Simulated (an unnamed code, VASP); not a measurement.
# Te: VASP beside the unnamed code

File INCAR:

```
SYSTEM = Te
  PREC = Accurate
  ENCUT = 520
  EDIFF = 1E-6
  ISMEAR = -1
  SIGMA = 0.1
  LREAL = .False.
  LASPH = .True.
  NELM = 100
  ALGO = Normal
  ISIF = 2
  LWAVE = .False.
  LCHARG = .True.
  GGA = PS
  LELF = .True.
  LVHAR = .True.
  NBANDS = 16
```

File KPOINTS:

```
Automatic mesh
0
Gamma
  9 9 6
  0 0 0
```

Contents of POSCAR:

```
Te
1.0
    4.4540000000      0.0000000000      0.0000000000
   -2.2270000000      3.8572771485      0.0000000000
    0.0000000000      0.0000000000      5.9240000000
Te
3
Direct
    0.7310000000      0.7310000000      0.0000000000
    0.0000000000      0.2690000000      0.6666666667
    0.2690000000      0.0000000000      0.3333333333
```

Input for the unnamed code:

```yaml
crystal:
  lattice:
    - [4.454, 0.0, 0.0]
    - [-2.227, 3.8572771485, 0.0]
    - [0.0, 0.0, 5.924]
  atoms:
    - { symbol: Te, position: [0.731, 0.731, 0.0] }
    - { symbol: Te, position: [0.0, 0.269, 0.6666666667] }
    - { symbol: Te, position: [0.269, 0.0, 0.3333333333] }
hamiltonian:
  xc: pbesol
kpoints:
  mp_grid: { grid: [9, 9, 6] }
scf:
  occupations: { method: fermi_dirac, width: 0.1 }
  convergence: { dr2_threshold: 1.0e-11 }
basis:
  ecutwfc: 600
output:
  forces: true
```

Alike in both runs: task single point; functional PBEsol; k mesh 9 × 9 × 6; occupations fermi-dirac, width 0.1 eV; no spin polarisation.

```csv
,VASP,unnamed code
version,VASP 6.6.1,unnamed code
potentials or method,"VASP PAW PBE potentials, release 64 (Te)","scalar-relativistic, plane waves, PAW"
plane-wave cutoff (eV),520,600
valence electrons in the cell,18,48
```

```tsv
	VASP	unnamed code	unnamed code less VASP
rms of the force components (eV/Å)	0.077	0.064	-0.0133
```

VASP's potentials were made for PBE, not for PBEsol. Atom by atom the forces differ by 0.013 eV/Å (rms over components). VASP's potentials hold 18 valence electrons a cell and the unnamed code's 48, so a difference there can come from the potentials and not from the codes.

Neither program's run includes spin-orbit coupling.

Time and hardware:

- unnamed code: 16 s of wall time on 2 threads of an Intel Xeon Platinum 8259CL (Skylake/Cascade Lake), started by `dft run input.yaml --threads 2 --pin off --max-ram 6144MiB --backend cpu --events-out ev --progress --plain --runs-dir out`.

Each time is that of a single run on a host shared with other jobs, which can slow it. A time includes anything else that the run computed. The unnamed code was a development build. These times show the scale of the cost.
